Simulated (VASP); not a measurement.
# Te2Pb3Se (P-3m1) in VASP: a series of runs, part 2 of 2

VASP 6.6.1. The steps go on from the part before.

### Step 3. Relaxation of cell and atoms, PBE

This run uses another cell than the first one, of 31.73 Å³/atom.

File INCAR:

```
SYSTEM = Te2Pb3Se
PREC = Accurate
ENCUT = 600
EDIFF = 1E-7
ISMEAR = 0
SIGMA = 0.1
LREAL = .FALSE.
LASPH = .TRUE.
NELM = 100
ALGO = Normal
ISIF = 3
LWAVE = .FALSE.
LCHARG = .FALSE.
GGA = PE
IBRION = 2
NSW = 90
EDIFFG = -0.04
```

File KPOINTS:

```
regular mesh
0
G
  6 6 2
  0 0 0
```

File POSCAR:

```
Te2Pb3Se
1.0
    4.4770610600      0.0000000000      0.0000000000
   -2.2385305300      3.8772486100      0.0000000000
    0.0000000000      0.0000000000     10.9665151400
Te Pb Se
2 3 1
Direct
    0.3333333300      0.6666666700      0.6666666700
    0.6666666700      0.3333333300      0.3333333300
    0.6666666700      0.3333333300      0.8333333300
    0.0000000000      0.0000000000      0.5000000000
    0.3333333300      0.6666666700      0.1666666700
    0.0000000000      0.0000000000      0.0000000000
```

Potentials or basis: VASP PAW PBE potentials, release 64 (Te, Pb_d, Se).

The run is started by

```console
$ cat potpaw_PBE.64/Te/POTCAR potpaw_PBE.64/Pb_d/POTCAR potpaw_PBE.64/Se/POTCAR > POTCAR
$ mpirun -np 1 vasp_std > vasp.out
```

OUTCAR:

```text
SYSTEM = Te2Pb3Se
   PREC = Accurate
   ENCUT = 600
   EDIFF = 1E-7
   ISMEAR = 0
   LREAL = .FALSE.
   LASPH = .TRUE.
   NELM = 100
   ISIF = 3
   GGA = PE
   IBRION = 2
   NSW = 90
   EDIFFG = -0.04

 ion  position               nearest neighbor table
   1  0.333  0.667  0.667-   3 3.17   3 3.17   4 3.17   3 3.17   4 3.17   4 3.17
   2  0.667  0.333  0.333-   5 3.17   5 3.17   4 3.17   5 3.17   4 3.17   4 3.17
   3  0.667  0.333  0.833-   1 3.17   1 3.17   6 3.17   1 3.17   6 3.17   6 3.17
   4  0.000  0.000  0.500-   1 3.17   2 3.17   1 3.17   2 3.17   2 3.17   1 3.17
   5  0.333  0.667  0.167-   2 3.17   2 3.17   6 3.17   2 3.17   6 3.17   6 3.17
   6  0.000  0.000  0.000-   3 3.17   5 3.17   5 3.17   3 3.17   3 3.17   5 3.17

  LATTYP: Found a hexagonal cell.
 ALAT       =     4.4770610600
 C/A-ratio  =     2.4494897418

  Lattice vectors:

 A1 = (   4.4770610600,   0.0000000000,   0.0000000000)
 A2 = (  -2.2385305300,   3.8772486100,   0.0000000000)
 A3 = (   0.0000000000,   0.0000000000,  10.9665151400)

Analysis of symmetry for initial positions (statically):
=====================================================================
 Subroutine PRICEL returns:
 Original cell was already a primitive cell.

 Routine SETGRP: Setting up the symmetry group for a
 hexagonal supercell.

 Subroutine GETGRP returns: Found 12 space group operations
 (whereof 12 operations were pure point group operations)
 out of a pool of 24 trial point group operations.

The static configuration has the point symmetry D_3d.

Analysis of symmetry for dynamics (positions and initial velocities):
=====================================================================
 Subroutine PRICEL returns:
 Original cell was already a primitive cell.

 Routine SETGRP: Setting up the symmetry group for a
 hexagonal supercell.

 Subroutine GETGRP returns: Found 12 space group operations
 (whereof 12 operations were pure point group operations)
 out of a pool of 24 trial point group operations.

The dynamic configuration has the point symmetry D_3d.

 Subroutine INISYM returns: Found 12 space group operations
 (whereof 12 operations are pure point group operations),
[... 120 lines left out ...]
   AEXX    =    0.0000 exact exchange contribution
   IVDW    =     0    specifies the selected vdW correction
   LEPSILON=     F    determine dielectric tensor
   LRPA    =     F    only Hartree local field effects (RPA)
 conjugate gradient relaxation of ions
 non-spin polarized calculation
 Gauss-broadening in eV      SIGMA  =   0.10
  energy-cutoff  :      600.00
  volume of cell :      190.36
 maximum number of plane-waves:      6372
 NGX is ok and might be reduce to    36

--------------------------------------- Ionic step        1  -------------------------------------------

 number of electron      59.9999999 magnetization

 Free energy of the ion-electron system (eV)
  ---------------------------------------------------
  ext. energy  EPLUGINS =         0.00000000
  ---------------------------------------------------
  free energy    TOTEN  =       -22.98362370 eV

  energy without entropy =      -22.98362216  energy(sigma->0) =      -22.98362293

------------------------ aborting loop because EDIFF is reached ----------------------------------------

  FORCE on cell =-STRESS in cart. coord.  units (eV):
  Direction    XX          YY          ZZ          XY          YZ          ZX
  --------------------------------------------------------------------------------------
  -------------------------------------------------------------------------------------
  Total        3.4745822      3.4745822      3.4797778      0.0000000     -0.0000000      0.0000000
  in kB       29.2434003     29.2434003     29.2871280      0.0000000     -0.0000000      0.0000000
  external PRESSURE =      29.2579762 kB  Pullay stress =       0.0000000 kB
[... 27 lines left out ...]
--------------------------------------- Ionic step        2  -------------------------------------------

 number of electron      59.9999993 magnetization

 E-fermi :   4.9249     XC(G=0):  -9.0411

 val. band max:        4.5529957258   @ k =   0.0000   0.0000   0.5000
 cond. band min:       5.3054718189   @ k =   0.5000  -0.0000   0.5000
 fundamental gap:      0.7524760932
 Fermi energy:         4.9249085713

 k-point     1 :       0.0000    0.0000    0.0000
  band No.  band energies     occupation
      1     -12.1116      2.00000
      2     -12.1116      2.00000
      3     -12.1102      2.00000
      4     -12.1102      2.00000
      5     -12.1027      2.00000
      6     -12.1016      2.00000
[... 814 lines left out ...]
--------------------------------------- Ionic step        9  -------------------------------------------

 number of electron      60.0000005 magnetization

 Free energy of the ion-electron system (eV)
  ---------------------------------------------------
  ext. energy  EPLUGINS =         0.00000000
  ---------------------------------------------------
  free energy    TOTEN  =       -23.19675377 eV

  energy without entropy =      -23.19675374  energy(sigma->0) =      -23.19675375

 E-fermi :   5.2115     XC(G=0):  -9.1662

 val. band max:        4.8747642465   @ k =   0.0000   0.0000   0.5000
 cond. band min:       5.5578104408   @ k =   0.5000  -0.0000   0.5000
 fundamental gap:      0.6830461943
 Fermi energy:         5.2114577827

 k-point     1 :       0.0000    0.0000    0.0000
  band No.  band energies     occupation
      1     -11.8283      2.00000
      2     -11.8283      2.00000
      3     -11.8202      2.00000
      4     -11.8202      2.00000
      5     -11.8184      2.00000
      6     -11.8172      2.00000
[... 568 lines left out ...]
  FREE ENERGIE OF THE ION-ELECTRON SYSTEM (eV)
  ---------------------------------------------------
  free  energy   TOTEN  =       -23.1967537654 eV

  energy  without entropy=      -23.1967537362  energy(sigma->0) =      -23.19675375

 reached required accuracy - stopping structural energy minimisation
```

OSZICAR:

```text
N       E                     dE             d eps       ncg     rms          rms(c)
DAV:   1     0.659536324446E+03    0.65954E+03   -0.29501E+04  1008   0.188E+03
DAV:   2     0.585977521897E+02   -0.60094E+03   -0.59048E+03  1012   0.469E+02
DAV:   3    -0.188201551100E+02   -0.77418E+02   -0.75138E+02  1288   0.185E+02
DAV:   4    -0.234010934948E+02   -0.45809E+01   -0.45509E+01  1236   0.446E+01
[... 107 lines left out ...]
DAV:   6    -0.231967546874E+02    0.49101E-05   -0.64359E-06  1356   0.188E-02    0.319E-03
DAV:   7    -0.231967532339E+02    0.14535E-05   -0.12166E-06  1272   0.120E-02    0.308E-03
DAV:   8    -0.231967535447E+02   -0.31078E-06   -0.30479E-07   880   0.367E-03    0.107E-03
DAV:   9    -0.231967537714E+02   -0.22677E-06   -0.55742E-08   624   0.254E-03    0.304E-04
DAV:  10    -0.231967537654E+02    0.60782E-08   -0.13688E-08   596   0.183E-03
   9 F= -.23196754E+02 E0= -.23196754E+02  d E =-.267577E-02
```

Run time: 25 min. Hardware: 1 thread of Intel Xeon 8259CL, shared host; peak memory 0.42 GiB.

What came out:

```
Free energy                           : -23.1968 eV
Relaxed volume                        : 33.54 Å³/atom
Relaxed cell                          : a = 4.559 Å, b = 4.559 Å, c = 11.182 Å, α = 90.00°, β = 90.00°, γ = 120.00°
Space group after relaxing (to 0.1 Å) : P-3m1 (No. 164)
Energy gained by relaxing             : 35.5 meV/atom
Ionic steps                           : 9
Pressure after relaxing               : 0.0 GPa
Largest force after relaxing          : 0.012 eV/Å
Band gap on the k mesh                : 0.68 eV (least direct gap 0.71 eV)
```

Forces on the atoms (eV/Å):
```
Te   0.000  0.000  0.008
Te   0.000  0.000 -0.008
Pb   0.000  0.000 -0.012
Pb   0.000  0.000  0.000
Pb   0.000  0.000  0.012
Se   0.000  0.000  0.000
```

Step by step:
```tsv
step	energy change (eV)	largest force (eV/Å)	pressure (GPa)	volume (Å³)
1	0.0000	0.7957	2.93	190.36
2	-0.1369	0.4396	-0.89	206.78
3	-0.1419	0.4909	-0.36	203.97
4	-0.1667	0.3677	-0.25	203.18
5	-0.2001	0.2397	0.14	200.83
6	-0.2076	0.1563	-0.09	201.86
7	-0.2105	0.0718	-0.32	202.95
8	-0.2124	0.0244	0.20	200.39
9	-0.2131	0.0119	0.02	201.24
```

Final structure:
```
Te Pb Se
1.0
     4.55869    0.00000    0.00000
    -2.27935    3.94794    0.00000
     0.00000    0.00000   11.18178
Te Pb Se
2 3 1
Direct
  0.33333 0.66667 0.67323
  0.66667 0.33333 0.32677
  0.66667 0.33333 0.84739
  0.00000 0.00000 0.50000
  0.33333 0.66667 0.15261
  0.00000 0.00000 0.00000
```

Caveat: spin-orbit coupling is left out, which moves the levels of the heavy elements. A k mesh can miss the band edges.

### Step 4. Single point, PBE

File INCAR:

```
  ALGO = Normal
  EDIFF = 1E-6
  ENCUT = 520
  GGA = PE
  ISIF = 2
  ISMEAR = 0
  LASPH = True
  LCHARG = False
  LREAL = False
  LWAVE = False
  NBANDS = 72
  NELM = 100
  PREC = Accurate
  SIGMA = 0.1
```

File KPOINTS:

```
k-points
0
Gamma
  4 2 2
```

File POSCAR:

```
Te2Pb3Se
1.0
    2.2801279445     -3.9492974476      0.0000000000
   -6.8403838335     -3.9492974476      0.0000000000
    0.0000000000      0.0000000000    -11.1720650825
Te Pb Se
4 6 2
Direct
    0.5000000000      0.8333333333      0.3266168865
    0.0000000000      0.3333333333      0.3266168865
    1.0000000000      0.6666666667      0.6733831135
    0.5000000000      0.1666666667      0.6733831135
    1.0000000000      0.6666666667      0.1526730142
    0.5000000000      0.1666666667      0.1526730142
    1.0000000000      1.0000000000      0.5000000000
    0.5000000000      0.5000000000      0.5000000000
    0.5000000000      0.8333333333      0.8473269858
    0.0000000000      0.3333333333      0.8473269858
    0.0000000000      1.0000000000      0.0000000000
    0.5000000000      0.5000000000      0.0000000000
```

Potentials or basis: VASP PAW PBE potentials, release 64 (Te, Pb_d, Se).

The run is started by

```console
$ cat potpaw_PBE.64/Te/POTCAR potpaw_PBE.64/Pb_d/POTCAR potpaw_PBE.64/Se/POTCAR > POTCAR
$ mpirun -np 1 vasp_std > vasp.out
```

OUTCAR:

```text
EDIFF = 1E-6
   ENCUT = 520
   GGA = PE
   ISIF = 2
   ISMEAR = 0
   LASPH = True
   LREAL = False
   NELM = 100
   PREC = Accurate

 ion  position               nearest neighbor table
   1  0.500  0.833  0.327-   8 3.27   7 3.27   7 3.27   5 3.27   5 3.27   6 3.27
   2  0.000  0.333  0.327-   7 3.27   8 3.27   8 3.27   6 3.27   6 3.27   5 3.27
   3  0.000  0.667  0.673-   7 3.27   8 3.27   8 3.27   9 3.27   9 3.27  10 3.27
   4  0.500  0.167  0.673-   8 3.27   7 3.27   7 3.27  10 3.27  10 3.27   9 3.27
   5  0.000  0.667  0.153-  11 3.14  12 3.14  12 3.14   1 3.27   1 3.27   2 3.27
   6  0.500  0.167  0.153-  12 3.14  11 3.14  11 3.14   2 3.27   2 3.27   1 3.27
   7  0.000  0.000  0.500-   2 3.27   3 3.27   4 3.27   1 3.27   1 3.27   4 3.27
   8  0.500  0.500  0.500-   1 3.27   4 3.27   3 3.27   2 3.27   2 3.27   3 3.27
   9  0.500  0.833  0.847-  12 3.14  11 3.14  11 3.14   3 3.27   3 3.27   4 3.27
  10  0.000  0.333  0.847-  11 3.14  12 3.14  12 3.14   4 3.27   4 3.27   3 3.27
  11  0.000  0.000  0.000-   5 3.14  10 3.14   6 3.14   9 3.14   6 3.14   9 3.14
  12  0.500  0.500  0.000-   6 3.14   9 3.14   5 3.14  10 3.14   5 3.14  10 3.14
[... 1109 lines left out ...]
     72       9.1956      0.00000

------------------------ aborting loop because EDIFF is reached ----------------------------------------

  FORCE on cell =-STRESS in cart. coord.  units (eV):
  Direction    XX          YY          ZZ          XY          YZ          ZX
  --------------------------------------------------------------------------------------
  -------------------------------------------------------------------------------------
  Total        0.0843958      0.3014441      0.2158342     -0.1879694      0.1557888      0.2698343
  in kB        0.3360152      1.2001760      0.8593266     -0.7483852      0.6202607      1.0743237
  external PRESSURE =       0.7985059 kB  Pullay stress =       0.0000000 kB

 VOLUME and BASIS-vectors are now :
 -----------------------------------------------------------------------------
  energy-cutoff  :      520.00
  volume of cell :      402.41
      direct lattice vectors                 reciprocal lattice vectors
     2.280127944 -3.949297448  0.000000000     0.109642970 -0.189907195  0.000000000
    -6.840383833 -3.949297448  0.000000000    -0.109642970 -0.063302398  0.000000000
     0.000000000  0.000000000-11.172065082     0.000000000  0.000000000 -0.089508967

 POSITION                                       TOTAL-FORCE (eV/Angst)
 -----------------------------------------------------------------------------------
     -4.56026     -5.26573     -3.64899         0.000410      0.000237     -0.018227
     -2.28013     -1.31643     -3.64899         0.000410      0.000237     -0.018227
     -4.56026     -2.63286     -7.52308        -0.000410     -0.000237      0.018227
     -0.00000     -2.63286     -7.52308        -0.000410     -0.000237      0.018227
     -4.56026     -2.63286     -1.70567         0.003708      0.002141      0.005356
     -0.00000     -2.63286     -1.70567         0.003708      0.002141      0.005356
      0.00000      0.00000     -5.58603        -0.000000     -0.000000     -0.000000
     -2.28013     -3.94930     -5.58603        -0.000000     -0.000000     -0.000000
     -4.56026     -5.26573     -9.46639        -0.003708     -0.002141     -0.005356
     -2.28013     -1.31643     -9.46639        -0.003708     -0.002141     -0.005356
      0.00000      0.00000      0.00000        -0.000000     -0.000000     -0.000000
     -2.28013     -3.94930      0.00000        -0.000000     -0.000000     -0.000000
 -----------------------------------------------------------------------------------
    total drift:                               -0.000000     -0.000000     -0.000000

  FREE ENERGIE OF THE ION-ELECTRON SYSTEM (eV)
  ---------------------------------------------------
  free  energy   TOTEN  =       -46.3398078235 eV

  energy  without entropy=      -46.3398076996  energy(sigma->0) =      -46.33980776
```

Run time: 13 min. Hardware: 1 thread of Intel Xeon 8259CL, shared host; peak memory 0.59 GiB.

What came out:

```
Free energy            : -46.3398 eV
Pressure               : 0.1 GPa
Largest force          : 0.018 eV/Å
Band gap on the k mesh : 0.69 eV
```

Forces in eV/Å, atoms in the order of the input:
```
Te   0.000  0.000 -0.018
Te   0.000  0.000 -0.018
Te   0.000  0.000  0.018
Te   0.000  0.000  0.018
Pb   0.004  0.002  0.005
Pb   0.004  0.002  0.005
Pb   0.000  0.000  0.000
Pb   0.000  0.000  0.000
Pb  -0.004 -0.002 -0.005
Pb  -0.004 -0.002 -0.005
Se   0.000  0.000  0.000
Se   0.000  0.000  0.000
```

Stress tensor (GPa, compression positive):
```
 0.03 -0.07  0.11
-0.07  0.12  0.06
 0.11  0.06  0.09
```

Caveat: spin-orbit coupling is left out, which moves the levels of the heavy elements.

### Step 5. Overview

```csv
task,cell,k mesh,cutoff (eV),smearing,gap on the mesh (eV),pressure (GPa),largest force (eV/Å)
single point,"a = 4.706, b = 4.706, c = 11.538 Å, angles 90.0, 90.0, 120.0°, 6 atoms, atomic positions A",6 × 6 × 4,520,gaussian 0.02 eV,0.86,-3.2,-
relaxation of cell and atoms,"relaxed from a = 4.477, b = 4.477, c = 10.967 Å, angles 90.0, 90.0, 120.0°, 6 atoms, atomic positions B",6 × 6 × 2,600,gaussian 0.1 eV,0.68,0.0,0.01
single point,"a = 4.560, b = 7.899, c = 11.172 Å, 12 atoms, atomic positions C",4 × 2 × 2,520,gaussian 0.1 eV,0.69,0.1,0.02
```

Alike in all rows: level PBE; potentials or basis VASP PAW PBE potentials, release 64 (Te, Pb_d, Se); no spin polarisation.

Caveats: spin-orbit coupling is left out, which moves the levels of the heavy elements; the cell stands under tension (at least some runs).

Absolute energies hang on the potentials; compare differences alone.
